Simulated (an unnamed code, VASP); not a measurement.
## AlGa3As4 in VASP and in the unnamed code

Contents of INCAR:

```
  ALGO = Normal
  EDIFF = 1E-7
  EDIFFG = -0.04
  ENCUT = 510
  GGA = PE
  GGA_COMPAT = False
  IBRION = 2
  ISIF = 3
  ISMEAR = 0
  LASPH = True
  LCHARG = False
  LREAL = False
  LWAVE = False
  NELM = 120
  NELMIN = 4
  NSW = 90
  PREC = Accurate
  SIGMA = 0.1
```

File KPOINTS:

```
k-points
0
Gamma
  4 4 2
```

Contents of POSCAR:

```
AlGa3As4
1.0
    3.8919921500      0.0000000000      0.0000000000
    0.0000000000      3.8919921500      0.0000000000
    0.0000000000      0.0000000000     11.0082161600
Al Ga As
1 3 4
Direct
    0.0000000000      0.0000000000      0.5000000000
    0.0000000000      0.0000000000      0.0000000000
    0.5000000000      0.5000000000      0.2500000000
    0.5000000000      0.5000000000      0.7500000000
    0.5000000000      0.0000000000      0.3750000000
    0.0000000000      0.5000000000      0.6250000000
    0.5000000000      0.0000000000      0.8750000000
    0.0000000000      0.5000000000      0.1250000000
```

Input for the unnamed code:

```yaml
crystal:
  lattice:
    - [3.89199215, 0.0, 0.0]
    - [0.0, 3.89199215, 0.0]
    - [0.0, 0.0, 11.00821616]
  atoms:
    - { symbol: Al, position: [0.0, 0.0, 0.5] }
    - { symbol: Ga, position: [0.0, 0.0, 0.0] }
    - { symbol: Ga, position: [0.5, 0.5, 0.25] }
    - { symbol: Ga, position: [0.5, 0.5, 0.75] }
    - { symbol: As, position: [0.5, 0.0, 0.375] }
    - { symbol: As, position: [0.0, 0.5, 0.625] }
    - { symbol: As, position: [0.5, 0.0, 0.875] }
    - { symbol: As, position: [0.0, 0.5, 0.125] }
basis:
  ecutwfc: 420
kpoints:
  mp_grid: { grid: [4, 4, 2] }
hamiltonian:
  xc: pbe
scf:
  occupations: { method: gaussian, width: 0.1 }
  lower_state_search: "off"
output:
  forces: true
  stress: true
  eigenvalues: true
relax:
  adjacent_minimum: "off"
  f_tol: 0.04
  max_steps: 70
  cell: { stress_tol: 0.4 }
```

Alike in both runs: task relaxation of cell and atoms; functional PBE; k mesh 4 × 4 × 2; occupations gaussian, width 0.1 eV; no spin polarisation.

|  | VASP | unnamed code |
| --- | --- | --- |
| version | VASP 6.6.1 | unnamed code |
| potentials or method | VASP PAW PBE potentials, release 64 (Al, Ga_d, As_d) | scalar-relativistic, plane waves, PAW |
| plane-wave cutoff (eV) | 510 | 420 |
| valence electrons in the cell | 102 | 102 |

|  | VASP | unnamed code | unnamed code less VASP |
| --- | --- | --- | --- |
| gap on the k mesh at the Fermi level, each at its own relaxed structure (eV) | 0.48 | 0.52 | +0.041 |
| relaxed volume (Å³/atom) | 23.67 | 23.54 | -0.122 |
| relaxed length of the cell vector where the two differ most in proportion (Å) | 4.083 | 4.073 | -0.0096 |

Run times:

- unnamed code: 66 s of wall time on 1 thread of an Intel Xeon at 2.7 GHz, started by `dft run input.yaml --threads 1 --pin off --max-ram 2560MiB --backend cpu --events-out ev --progress --plain --runs-dir out`.

Each time is that of a single run on a shared host, so it is rough. The unnamed code's time covers its whole relaxation, of 4 steps. The unnamed code was a development build.
